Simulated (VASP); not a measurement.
Set up this calculation in VASP 6.6.1, as the native input.

```
Task                   : single point
Functional             : PBE
Dispersion             : D3(BJ)
Potentials or basis    : VASP PAW PBE potentials, release 64 (Ge_d, H)
Cutoff                 : 410 eV
k mesh                 : 2 × 3 × 1
Occupations            : gaussian, width 0.1 eV
Spin                   : no spin polarisation
Dipole correction      : yes
Further INCAR settings : ALGO = Normal; EDIFF = 1e-06; NBANDS = 27; NELMDL = -8
```

The structure of Ge2H6 lies in POSCAR:

```
GeH3
1.0
    9.2964173555      0.0000000000      0.0000000000
    0.0000000000      6.5735597528      0.0000000000
    0.0000000000      0.0000000000     26.9737086777
Ge H
2 6
Direct
    0.1321969219      0.6761989064      0.5393252701
    0.1474490247      0.9953707119      0.5842171012
    0.1089269452      0.7158679749      0.4833473811
    0.0029804017      0.5513587244      0.5583084213
    0.2697644064      0.5478264707      0.5453093037
    0.2939565214      1.0992180350      0.5762418276
    0.1247520798      0.9585722734      0.6401376090
    0.0290032715      1.1396521199      0.5652079791
```

One way to write it, as run:

INCAR

```
SYSTEM = GeH3
  PREC = Accurate
  ENCUT = 410
  EDIFF = 1E-6
  ISMEAR = 0
  SIGMA = 0.1
  LREAL = .FALSE.
  LASPH = .TRUE.
  NELM = 120
  ALGO = Normal
  ISIF = 2
  LWAVE = .FALSE.
  LCHARG = .FALSE.
  LDIPOL = .TRUE.
  IDIPOL = 3
  DIPOL = 0.5 0.5 0.562
  GGA = PE
  IVDW = 12
  NBANDS = 27
  GGA_COMPAT = .FALSE.
  NELMDL = -8
```

KPOINTS

```
regular mesh
0
G
  2 3 1
  0 0 0
```

Potentials or basis: VASP PAW PBE potentials, release 64 (Ge_d, H).

The run is started by

```bash
$ cat potpaw_PBE.64/Ge_d/POTCAR potpaw_PBE.64/H/POTCAR > POTCAR
$ mpirun -np 1 vasp_std > vasp.out
```

Results of the run:

```json
{
 "Largest force": "0.145 eV/Å",
 "Gap between the frontier levels": "5.65 eV",
 "Dispersion energy per atom": "-0.022 eV"
}
```

Run time: 5.8 min on 1 thread of Intel Xeon 8481C, with other jobs on the host, peak memory 0.98 GiB.
